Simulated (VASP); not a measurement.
# Si30Ge (a cell with a defect) in VASP: notebook

The runs below take Si30Ge (a cell with a defect) through single point, with PBE.

Program: VASP 6.6.1. These are calculated values, not measurements. Logs are shortened: lines on timing, memory, paths and dates and some standing lists are left out, and cuts for length are marked.

### Step 1. The cell of the first run

The cell holds a defect, 31 atoms: a = 9.474 Å, b = 9.474 Å, c = 9.474 Å, α = 109.47°, β = 109.47°, γ = 109.47°.

### Step 2. Single point, PBE

Input file INCAR:

```
SYSTEM = Si30Ge
ALGO     = Normal         ! electronic algorithm
EDIFF    = 1E-6           ! SCF threshold, eV
ENCUT    = 410            ! plane-wave cutoff, eV
GGA      = PE             ! functional
GGA_COMPAT= .FALSE.      
ISIF     = 2              ! what is computed and relaxed
ISMEAR   = -1             ! smearing method
LASPH    = .TRUE.         ! aspherical terms in the spheres
LCHARG   = .TRUE.         ! write CHGCAR
LELF     = .TRUE.         ! ELF
LREAL    = Auto         
LVHAR    = .TRUE.       
LWAVE    = .FALSE.        ! write WAVECAR
NBANDS   = 88             ! bands
NELM     = 120            ! most SCF steps
PREC     = Accurate       ! precision mode
SIGMA    = 0.01           ! smearing width, eV
```

Input file KPOINTS:

```
k-points
0
G
  1 1 1
  0 0 0
```

Input file POSCAR:

```
Si30Ge
1.0
   -5.4697269700      5.4697269700      5.4697269700
    5.4697269700     -5.4697269700      5.4697269700
    5.4697269700      5.4697269700     -5.4697269700
Si Ge
30 1
Direct
    0.0011337860     -0.0020927004      0.2515337617
    0.0017608740      0.2512031236     -0.0005036814
    0.0046494094      0.4997815275      0.7524531887
    0.0052034590      0.7514324796      0.5003317378
    0.2400995529     -0.0004652883      0.0003089734
    0.2499090005      0.2470125122      0.7490364734
    0.2503067351      0.7482591037      0.2479534184
    0.5028093751      0.0012436635      0.7529546763
    0.5034823521      0.2700461116      0.5000965341
    0.5043142035      0.4999813546      0.2709666329
    0.5025359611      0.7522358104      0.0012821481
    0.7402384108     -0.0001075008      0.5004242470
    0.7528941614      0.2476427996      0.2482206164
    0.7403115406      0.4995922127      0.0001857497
    0.7330072455      0.7291686627      0.7294651126
   -0.0073706604     -0.0025909886      0.5003565105
   -0.0042690431      0.2379344540      0.2389989495
   -0.0071200080      0.4997626052     -0.0013855353
   -0.0092509188      0.7380392151      0.7385748909
    0.2532950013      0.0070563851      0.2584213084
    0.2537380764      0.2579372806      0.0082211599
    0.2567921594      0.4995761242      0.7618409516
    0.2577273980      0.7606254431      0.5005606340
    0.4946114340      0.0017616053      0.0021798163
    0.4951377856      0.2493005606      0.7420144593
    0.4955434732      0.7417232199      0.2497236165
    0.7460926336     -0.0075312717      0.7510844732
    0.7523780479      0.2616036427      0.5002810954
    0.7528813637      0.4997140653      0.2618059380
    0.7456146390      0.7499452939     -0.0076331964
    0.2879961849      0.4987897047      0.5007961119
```

Potentials or basis: VASP PAW PBE potentials, release 64 (Si, Ge_d).

On the command line:

```console
$ cat potpaw_PBE.64/Si/POTCAR potpaw_PBE.64/Ge_d/POTCAR > POTCAR
$ mpirun -np 1 vasp_gam > vasp.out
```

OUTCAR:

```text
SYSTEM = Si30Ge
   EDIFF = 1E-6
   ENCUT = 410
   GGA = PE
   ISIF = 2
   ISMEAR = -1
   LASPH = .TRUE.
   LREAL = Auto
   NELM = 120
   PREC = Accurate

 ion  position               nearest neighbor table
   1  0.001  0.998  0.252-  17 2.33  20 2.34  16 2.39  30 2.41
   2  0.002  0.251  0.999-  17 2.33  21 2.34  18 2.39  27 2.41
   3  0.005  0.500  0.752-  19 2.35  28 2.35  22 2.36  18 2.37
   4  0.005  0.751  0.500-  29 2.35  19 2.35  23 2.36  16 2.37
   5  0.240  1.000  0.000-  20 2.38  21 2.38  24 2.40  19 2.44
   6  0.250  0.247  0.749-  22 2.33  25 2.34  16 2.39  21 2.41
   7  0.250  0.748  0.248-  23 2.33  26 2.34  18 2.39  20 2.41
   8  0.503  0.001  0.753-  23 2.33  27 2.34  24 2.39  25 2.41
   9  0.503  0.270  0.500-  28 2.39  25 2.39  20 2.39
  10  0.504  0.500  0.271-  29 2.39  26 2.39  21 2.39
  11  0.503  0.752  0.001-  22 2.33  30 2.34  24 2.39  26 2.41
  12  0.740  1.000  0.500-  27 2.38  26 2.38  16 2.40  28 2.44
  13  0.753  0.248  0.248-  29 2.35  28 2.35  17 2.36  24 2.37
  14  0.740  0.500  0.000-  30 2.38  25 2.38  18 2.40  29 2.44
  15  0.733  0.729  0.729-  19 2.39  30 2.39  27 2.39
  16  0.993  0.997  0.500-   4 2.37   1 2.39   6 2.39  12 2.40
  17  0.996  0.238  0.239-   2 2.33   1 2.33  13 2.36  31 2.59
  18  0.993  0.500  0.999-   3 2.37   7 2.39   2 2.39  14 2.40
  19  0.991  0.738  0.739-   3 2.35   4 2.35  15 2.39   5 2.44
  20  0.253  0.007  0.258-   1 2.34   5 2.38   9 2.39   7 2.41
  21  0.254  0.258  0.008-   2 2.34   5 2.38  10 2.39   6 2.41
  22  0.257  0.500  0.762-  11 2.33   6 2.33   3 2.36  31 2.58
  23  0.258  0.761  0.501-   7 2.33   8 2.33   4 2.36  31 2.59
  24  0.495  0.002  0.002-  13 2.37   8 2.39  11 2.39   5 2.40
  25  0.495  0.249  0.742-   6 2.34  14 2.38   9 2.39   8 2.41
  26  0.496  0.742  0.250-   7 2.34  12 2.38  10 2.39  11 2.41
  27  0.746  0.992  0.751-   8 2.34  12 2.38  15 2.39   2 2.41
  28  0.752  0.262  0.500-   3 2.35  13 2.35   9 2.39  12 2.44
  29  0.753  0.500  0.262-   4 2.35  13 2.35  10 2.39  14 2.44
  30  0.746  0.750  0.992-  11 2.34  14 2.38  15 2.39   1 2.41
  31  0.288  0.499  0.501-  22 2.58  17 2.59  23 2.59

  LATTYP: Found a body centered cubic cell.
 ALAT       =    10.9394539400

  Lattice vectors:

 A1 = (  -5.4697269700,   5.4697269700,   5.4697269700)
 A2 = (   5.4697269700,  -5.4697269700,   5.4697269700)
 A3 = (   5.4697269700,   5.4697269700,  -5.4697269700)

Analysis of symmetry for initial positions (statically):
=====================================================================
 Subroutine PRICEL returns:
 Original cell was already a primitive cell.

 Routine SETGRP: Setting up the symmetry group for a
 body centered cubic supercell.

 Subroutine GETGRP returns: Found  1 space group operations
 (whereof  1 operations were pure point group operations)
 out of a pool of 48 trial point group operations.

The static configuration has the point symmetry C_1 .

Analysis of symmetry for dynamics (positions and initial velocities):
=====================================================================
 Subroutine PRICEL returns:
 Original cell was already a primitive cell.

 Routine SETGRP: Setting up the symmetry group for a
 body centered cubic supercell.

 Subroutine GETGRP returns: Found  1 space group operations
 (whereof  1 operations were pure point group operations)
 out of a pool of 48 trial point group operations.

The dynamic configuration has the point symmetry C_1 .

 Subroutine INISYM returns: Found  1 space group operations
 (whereof  1 operations are pure point group operations),
 and found     1 'primitive' translations

----------------------------------------------------------------------------------------

                                     Primitive cell

  volume of cell :     654.5713

  direct lattice vectors                    reciprocal lattice vectors
    -5.469726970  5.469726970  5.469726970     0.000000000  0.091412241  0.091412241
     5.469726970 -5.469726970  5.469726970     0.091412241  0.000000000  0.091412241
     5.469726970  5.469726970 -5.469726970     0.091412241  0.091412241  0.000000000

  length of vectors
     9.473845016  9.473845016  9.473845016     0.129276431  0.129276431  0.129276431

  position of ions in fractional coordinates (direct lattice)
     0.001133786  0.997907300  0.251533762
     0.001760874  0.251203124  0.999496319
     0.004649409  0.499781527  0.752453189
     0.005203459  0.751432480  0.500331738
     0.240099553  0.999534712  0.000308973
     0.249909000  0.247012512  0.749036473
[... 23 lines left out ...]
     0.745614639  0.749945294  0.992366804
     0.287996185  0.498789705  0.500796112

  ion indices of the primitive-cell ions
   primitive index   ion index
                 1           1
                 2           2
                 3           3
                 4           4
                 5           5
                 6           6
[... 23 lines left out ...]
                30          30
                31          31

----------------------------------------------------------------------------------------

 KPOINTS: k-points

Automatic generation of k-mesh.
 Grid dimensions read from file:
 generate k-points for:    1    1    1

 Generating k-lattice:

  Cartesian coordinates                     Fractional coordinates (reciprocal lattice)
     0.000000000  0.091412241  0.091412241     1.000000000  0.000000000  0.000000000
     0.091412241  0.000000000  0.091412241     0.000000000  1.000000000  0.000000000
     0.091412241  0.091412241  0.000000000     0.000000000  0.000000000  1.000000000

  Length of vectors
     0.129276431  0.129276431  0.129276431

  Shift w.r.t. Gamma in fractional coordinates (k-lattice)
     0.000000000  0.000000000  0.000000000

 Subroutine IBZKPT returns following result:
 ===========================================

 Found      1 irreducible k-points:

 Following reciprocal coordinates:
            Coordinates               Weight
  0.000000  0.000000  0.000000      1.000000
   k-points           NKPTS =      1   k-points in BZ     NKDIM =      1   number of bands    NBANDS=     88
   number of dos      NEDOS =    301   number of ions     NIONS =     31
   total plane-waves  NPLWV = 262144
   dimension x,y,z NGX =    64 NGY =   64 NGZ =   64
   dimension x,y,z NGXF=   128 NGYF=  128 NGZF=  128
   ions per type =              30   1
   NGX,Y,Z   is equivalent  to a cutoff of  11.23, 11.23, 11.23 a.u.
   NGXF,Y,Z  is equivalent  to a cutoff of  22.46, 22.46, 22.46 a.u.
 SYSTEM =  Si30Ge
   PREC   = accura    normal or accurate (medium, high low for compatibility)
   ISTART =      0    job   : 0-new  1-cont  2-samecut
   ICHARG =      2    charge: 1-file 2-atom 10-const
   ISPIN  =      1    spin polarized calculation?
   LNONCOLLINEAR =      F non collinear calculations
   LSORBIT =      F    spin-orbit coupling
   LASPH  =      T    aspherical Exc in radial PAW
   ENCUT  =  410.0 eV  30.13 Ry    5.49 a.u.  15.64 15.64 15.64*2*pi/ulx,y,z
   NELM   =    120;   NELMIN=  2; NELMDL= -5     # of ELM steps
   EDIFF  = 0.1E-05   stopping-criterion for ELM
   LREAL  =      T    real-space projection
   EDIFFG = 0.1E-04   stopping-criterion for IOM
   NSW    =      0    number of steps for IOM
   IBRION =     -1    ionic relax: 0-MD 1-quasi-New 2-CG
   NFREE  =      0    steps in history (QN), initial steepest desc. (CG)
   ISIF   =      2    stress and relaxation
   ISYM   =      2    0-nonsym 1-usesym 2-fastsym
   POTIM  = 0.5000    time-step for ionic-motion
   TEBEG  =    0.0;   TEEND  =   0.0 temperature during run
   PSTRESS=    0.0 pullay stress
   NELECT =     134.0000    total number of electrons
   NUPDOWN=      -1.0000    fix difference up-down
   EMIN   =  10.00;   EMAX   =-10.00  energy-range for DOS
   EFERMI =   0.00;   METHOD = LEGACY
   ISMEAR =    -1;   SIGMA  =   0.01  broadening in eV -4-tet -1-fermi 0-gaus
   EFERMI_NEDOS =   21; number of points for ismear=-14 and -15
   IALGO  =     38    algorithm
   IMIX   =      4    mixing-type and parameters
     AMIX     =   0.40;   BMIX     =  1.00
     AMIX_MAG =   1.60;   BMIX_MAG =  1.00
  volume/ion in A,a.u.               =      21.12       142.49
  Fermi-wavevector in a.u.,A,eV,Ry     =   0.964845  1.823292 12.666010  0.930925
  Thomas-Fermi vector in A             =   2.094511
   LORBIT       =      0    0 simple, 1 ext, 2 COOP (PROOUT), +10 PAW based schemes
   GGA     = PE    functional components
   LHFCALC =     F    Hartree Fock is set to
   AEXX    =    0.0000 exact exchange contribution
   IVDW    =     0    specifies the selected vdW correction
   LEPSILON=     F    determine dielectric tensor
   LRPA    =     F    only Hartree local field effects (RPA)
 non-spin polarized calculation
  energy-cutoff  :      410.00
  volume of cell :      654.57
 maximum number of plane-waves:      6240
 NGX is ok and might be reduce to    64
   NGX = 31   NGY = 31   NGZ = 31

 number of electron     134.0000010 magnetization

 Free energy of the ion-electron system (eV)
  ---------------------------------------------------
  ext. energy  EPLUGINS =         0.00000000
  ---------------------------------------------------
  free energy    TOTEN  =      -160.81586946 eV

  energy without entropy =     -160.81586936  energy(sigma->0) =     -160.81586941

 E-fermi :   5.9092     XC(G=0):  -9.2615

 val. band max:        5.7511235611   @ k =   0.0000   0.0000   0.0000
 cond. band min:       6.0737447952   @ k =   0.0000   0.0000   0.0000
 fundamental gap:      0.3226212341
 Fermi energy:         5.9091783220

 k-point     1 :       0.0000    0.0000    0.0000
  band No.  band energies     occupation
      1     -18.6672      2.00000
      2     -18.6598      2.00000
      3     -18.6595      2.00000
      4     -18.6172      2.00000
      5     -18.6170      2.00000
      6      -6.3767      2.00000
[... 71 lines left out ...]
     78       7.7771      0.00000
     79       7.7913      0.00000
 [bands above 79 left out]

------------------------ aborting loop because EDIFF is reached ----------------------------------------

  FORCE on cell =-STRESS in cart. coord.  units (eV):
  Direction    XX          YY          ZZ          XY          YZ          ZX
  --------------------------------------------------------------------------------------
  -------------------------------------------------------------------------------------
  Total       -5.8010509     -5.8389562     -5.6843054     -1.4511413      1.5798898     -1.6154880
  in kB      -14.1990837    -14.2918635    -13.9133289     -3.5519215      3.8670557     -3.9541885
  external PRESSURE =     -14.1347587 kB  Pullay stress =       0.0000000 kB

 VOLUME and BASIS-vectors are now :
 -----------------------------------------------------------------------------
  energy-cutoff  :      410.00
  volume of cell :      654.57
      direct lattice vectors                 reciprocal lattice vectors
    -5.469726970  5.469726970  5.469726970     0.000000000  0.091412241  0.091412241
     5.469726970 -5.469726970  5.469726970     0.091412241  0.000000000  0.091412241
     5.469726970  5.469726970 -5.469726970     0.091412241  0.091412241  0.000000000

 POSITION                                       TOTAL-FORCE (eV/Angst)
 -----------------------------------------------------------------------------------
      6.82790     -4.07626      4.08866         0.001458     -0.002587      0.013481
      6.83135      4.10259     -4.08333        -0.010240      0.002329      0.000695
      6.82395      1.40748     -1.35661        -0.005318     -0.008018      0.001184
      6.81835     -1.34499      1.40191        -0.003925      0.007575      0.003062
      4.15559     -4.15221      6.77877        -0.001639     -0.000947      0.006639
      4.08118      4.11287     -1.37900         0.000895      0.003947      0.005532
[... 23 lines left out ...]
      5.45166      5.40429      2.75233         0.002440     -0.005155     -0.000838
      3.89220      1.58623      1.56429        -0.000410     -0.016737      0.019920
 -----------------------------------------------------------------------------------
    total drift:                                0.007473     -0.010603     -0.004715

  FREE ENERGIE OF THE ION-ELECTRON SYSTEM (eV)
  ---------------------------------------------------
  free  energy   TOTEN  =      -160.8158694550 eV

  energy  without entropy=     -160.8158693612  energy(sigma->0) =     -160.81586941
```

Run time: 1.8 min. Hardware: 1 thread of Intel Xeon 8481C, shared host; peak memory 0.5 GiB.

What came out:

```
Free energy   : -160.8159 eV
Pressure      : -1.4 GPa
Largest force : 0.026 eV/Å
```

Forces on the atoms (eV/Å):
```
Si   0.001 -0.003  0.013
Si  -0.010  0.002  0.001
Si  -0.005 -0.008  0.001
Si  -0.004  0.008  0.003
Si  -0.002 -0.001  0.007
Si   0.001  0.004  0.006
Si   0.003  0.007  0.003
Si  -0.015  0.001 -0.005
Si  -0.009  0.009  0.006
Si  -0.015  0.004  0.009
Si   0.000  0.009 -0.001
Si  -0.006  0.002  0.008
Si   0.011  0.007  0.000
Si   0.003 -0.004 -0.001
Si  -0.005  0.015  0.013
Si   0.002 -0.001  0.004
Si   0.011  0.001 -0.004
Si  -0.004 -0.007  0.001
Si  -0.004 -0.010 -0.010
Si   0.001 -0.005 -0.012
Si   0.003 -0.002 -0.006
Si   0.003  0.000 -0.007
Si   0.004 -0.003 -0.018
Si   0.002  0.003 -0.003
Si   0.003  0.003 -0.011
Si   0.006 -0.005 -0.002
Si   0.010 -0.007 -0.003
Si  -0.002  0.001  0.007
Si   0.018  0.005 -0.017
Si   0.002 -0.005 -0.001
Ge   0.000 -0.017  0.020
```

Stress tensor (GPa, compression positive):
```
-1.42 -0.36 -0.40
-0.36 -1.43  0.39
-0.40  0.39 -1.39
```

Caveat: the k points lie up to 0.81 Å⁻¹ apart, too coarse for converged energies, forces and pressures.

(Continued in part 2 of 2.)
